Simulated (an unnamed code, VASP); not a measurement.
# Two plane-wave programs on MoS2

```
Mo S
1.0
     3.18388   -0.02388    0.00000
    -1.61262    2.76926    0.00000
     0.00000    0.00000   30.57252
Mo S
1 2
Direct
  0.33424 0.66670 0.29438
  0.66622 0.33332 0.34516
  0.66622 0.33332 0.24361
```

Change from the starting cell: shear_xy strain -1.5%.

Alike in both runs: task single point; functional r2SCAN; k mesh 12 × 12 × 1; no spin polarisation.

|  | VASP | unnamed code |
| --- | --- | --- |
| version | VASP 6.6.1 | unnamed code |
| potentials or method | VASP PAW PBE potentials, release 64 (Mo_sv, S) | plane waves, PAW |
| plane-wave cutoff (eV) | 520 | 500 |
| occupations | gaussian, width 0.01 eV | fixed |
| valence electrons in the cell | 26 | 26 |

The unnamed code gave:

```
gap on the k mesh at the Fermi level (eV) : 1.68
```

**Question.** Estimate VASP's values.

**Answer.** gap on the k mesh at the Fermi level (eV): 1.69.

VASP's potentials were made for PBE, not for r2SCAN.

Cost of the runs:

- unnamed code: 26 s of wall time on 4 threads of an Arm Neoverse V2, started by `dft run input.yaml --threads 4 --pin off --max-ram 5529MiB --backend cpu --events-out ev --progress --plain --runs-dir out`.

Each run was timed once on a host shared with other jobs, which can slow it. A run may also have computed things that aren't shown. The unnamed code was a development build. These times show the scale of the cost.
